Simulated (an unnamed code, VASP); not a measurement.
**Si2B2C: VASP beside the unnamed code**

```xyz
10
Lattice="2.9551 0.0000 0.0000 -1.4776 2.5592 0.0000 0.0000 0.0000 11.5896" Properties=species:S:1:pos:R:3 pbc="T T T"
Si    1.4776    0.8531    7.5041
Si    1.4776    0.8531    9.8802
Si    0.0000    1.7061    4.0855
Si    0.0000    1.7061    1.7093
B     1.4776    0.8531    5.5230
B     1.4776    0.8531    0.2717
B     0.0000    1.7061   11.3178
B     0.0000    1.7061    6.0665
C     0.0000    0.0000    8.6922
C     0.0000    0.0000    2.8974
```

Change from the starting cell: species swapped into the Ho2TeO2 type (P6_3/mmc, No. 194).

Alike in both runs: task relaxation of cell and atoms; functional PBE; k mesh 12 × 12 × 4; occupations gaussian, width 0.1 eV; no spin polarisation.

```csv
,VASP,unnamed code
version,VASP 6.6.1,unnamed code
potentials or method,"VASP PAW PBE potentials, release 64 (Si, B, C)","scalar-relativistic, plane waves, PAW"
plane-wave cutoff (eV),600,420
valence electrons in the cell,36,36
```

|  | VASP | unnamed code | unnamed code less VASP |
| --- | --- | --- | --- |
| gap on the k mesh at the Fermi level, each at its own relaxed structure (eV) | none | none | - |
| relaxed volume (Å³/atom) | 8.73 | 8.73 | +0.002 |
| relaxed length of the cell vector where the two differ most in proportion (Å) | 11.596 | 11.600 | +0.0041 |

A gap of «none» marks a metal or a gap that the smearing closes.

Time and hardware:

- unnamed code: 50 s of wall time on 1 thread of an Arm Neoverse V1, started by `dft run input.yaml --threads 1 --pin off --max-ram 2560MiB --backend cpu --events-out ev --progress --plain --runs-dir out`.

Each run was timed once on a host shared with other jobs, which can slow it. The unnamed code's time covers its whole relaxation, of 5 steps. The unnamed code was a development build.
